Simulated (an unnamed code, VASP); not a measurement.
One calculation of Sn5H, two programs

INCAR

```
SYSTEM = Sn5H
ALGO     = Normal         ! electronic algorithm
EDIFF    = 1E-6           ! SCF threshold, eV
EDIFFG   = -0.08          ! ionic threshold
ENCUT    = 600            ! plane-wave cutoff, eV
GGA      = PE             ! functional
IBRION   = 2              ! ionic algorithm
ISIF     = 3              ! what is computed and relaxed
ISMEAR   = 0              ! smearing method
LASPH    = .TRUE.         ! aspherical terms in the spheres
LCHARG   = .FALSE.        ! write CHGCAR
LREAL    = .FALSE.        ! projectors in reciprocal space
LWAVE    = .FALSE.        ! write WAVECAR
NELM     = 80             ! most SCF steps
NSW      = 36             ! ionic steps
PREC     = Accurate       ! precision mode
SIGMA    = 0.2            ! smearing width, eV
```

KPOINTS

```
k-points
0
G
  4 4 4
  0 0 0
```

Contents of POSCAR:

```
Sn5H
1.0
    0.0000000000      4.1521352400      4.1521352400
    4.1521352400      0.0000000000      4.1521352400
    4.1521352400      4.1521352400      0.0000000000
Sn H
5 1
Direct
    0.2500000000      0.2500000000      0.2500000000
    0.0910350800      0.0910350800      0.0910350800
    0.0910350800      0.0910350800      0.7268947500
    0.0910350800      0.7268947500      0.0910350800
    0.7268947500      0.0910350800      0.0910350800
    0.5000000000      0.5000000000      0.5000000000
```

Input for the unnamed code:

```yaml
crystal:
  lattice:
    - [0.0, 4.15213524, 4.15213524]
    - [4.15213524, 0.0, 4.15213524]
    - [4.15213524, 4.15213524, 0.0]
  atoms:
    - { symbol: Sn, position: [0.25, 0.25, 0.25] }
    - { symbol: Sn, position: [0.09103508, 0.09103508, 0.09103508] }
    - { symbol: Sn, position: [0.09103508, 0.09103508, 0.72689475] }
    - { symbol: Sn, position: [0.09103508, 0.72689475, 0.09103508] }
    - { symbol: Sn, position: [0.72689475, 0.09103508, 0.09103508] }
    - { symbol: H, position: [0.5, 0.5, 0.5] }
basis:
  ecutwfc: 420
kpoints:
  mp_grid: { grid: [4, 4, 4] }
hamiltonian:
  xc: pbe
scf:
  occupations: { method: gaussian, width: 0.2 }
  lower_state_search: "off"
output:
  forces: true
  stress: true
  eigenvalues: true
relax:
  adjacent_minimum: "off"
  f_tol: 0.08
  max_steps: 16
  cell: { stress_tol: 0.8 }
```

Alike in both runs: task relaxation of cell and atoms; functional PBE; k mesh 4 × 4 × 4; occupations gaussian, width 0.2 eV; no spin polarisation.

```csv
,VASP,unnamed code
version,VASP 6.6.1,unnamed code
potentials or method,"VASP PAW PBE potentials, release 64 (Sn_d, H), cutoff 600 eV","scalar-relativistic, plane waves, PAW"
valence electrons in the cell,71,71
```

|  | VASP | unnamed code | unnamed code less VASP |
| --- | --- | --- | --- |
| gap on the k mesh at the Fermi level, each at its own relaxed structure (eV) | none | none | - |
| relaxed volume (Å³/atom) | 51.54 | 53.75 | +2.207 |
| relaxed cell length with the largest relative difference (Å) | 7.591 | 7.697 | +0.1068 |

A gap of «none» marks a metal or a gap that the smearing closes.

Noted on VASP's run: the volume moved by over 15 %.

Cost of the runs:

|  | unnamed code | VASP |
| --- | --- | --- |
| wall time | 82 s | not given |
| run on | 1 thread | 1 core |
| processor | Arm Neoverse V1 | Intel Xeon Platinum 8488C (Sapphire Rapids) |
| launch command | `dft run input.yaml --threads 1 --pin off --max-ram 2560MiB --backend cpu --events-out ev --progress --plain --runs-dir out` | `mpirun -np 1 vasp_std > vasp.out` |

Each time is that of a single run on a host shared with other jobs, which can slow it. The unnamed code's time covers its whole relaxation, of 12 steps. The unnamed code was a development build.
